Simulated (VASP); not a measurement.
## Si: single point with PBE

The system is Si.

```
Si
1.0
     3.86763    0.00000    0.00000
     0.00000    5.46966    0.00000
     0.00000    0.00000    3.86763
Si
4
Direct
  0.00000 0.00000 0.00000
  0.50000 0.25000 0.00000
  0.50000 0.50000 0.49999
  0.00000 0.75000 0.49999
```

```yaml
Program: VASP 6.6.1
Task: single point
Functional: PBE
Potentials_or_basis: VASP PAW PBE potentials, release 64 (Si)
Cutoff: 500 eV
k_mesh: 6 × 4 × 6
Occupations: gaussian, width 0.1 eV
Spin: no spin polarisation
```

| Quantity | Value |
| --- | --- |
| Pressure | 0.0 GPa |
| Band gap on the k mesh | 0.65 eV |

Levels at points of the mesh, in eV from the valence-band top:
| k point | band 4 | band 5 | band 6 | band 7 | band 8 | band 9 | band 10 | band 11 | band 12 | band 13 |
| --- | --- | --- | --- | --- | --- | --- | --- | --- | --- | --- |
| (0.00, 0.00, 0.00) | -2.79 | -2.79 | 0.00 | 0.00 | 0.00 | 0.75 | 0.75 | 2.56 | 2.56 | 2.56 |
| (0.50, 0.00, 0.00) | -5.44 | -3.67 | -3.67 | -1.30 | -1.30 | 2.44 | 2.44 | 4.75 | 4.75 | 5.08 |
| (0.00, 0.50, 0.00) | -3.52 | -1.85 | -1.85 | -1.85 | -1.85 | 1.15 | 1.15 | 3.13 | 3.13 | 5.69 |
| (0.50, 0.50, 0.00) | -6.87 | -1.18 | -1.18 | -1.18 | -1.18 | 1.46 | 1.46 | 3.35 | 3.35 | 3.35 |
| (0.50, 0.00, 0.50) | -7.74 | -2.79 | -2.79 | -2.79 | -2.79 | 0.75 | 0.75 | 0.75 | 0.75 | 9.93 |
| (0.50, 0.50, 0.50) | -7.59 | -3.76 | -3.76 | -3.76 | -3.76 | 4.27 | 4.27 | 4.27 | 4.27 | 4.93 |

Wall time 19 s on 1 thread of Intel Xeon 8481C, with other jobs on the host, peak memory 0.18 GiB.

A k mesh can miss the band edges.
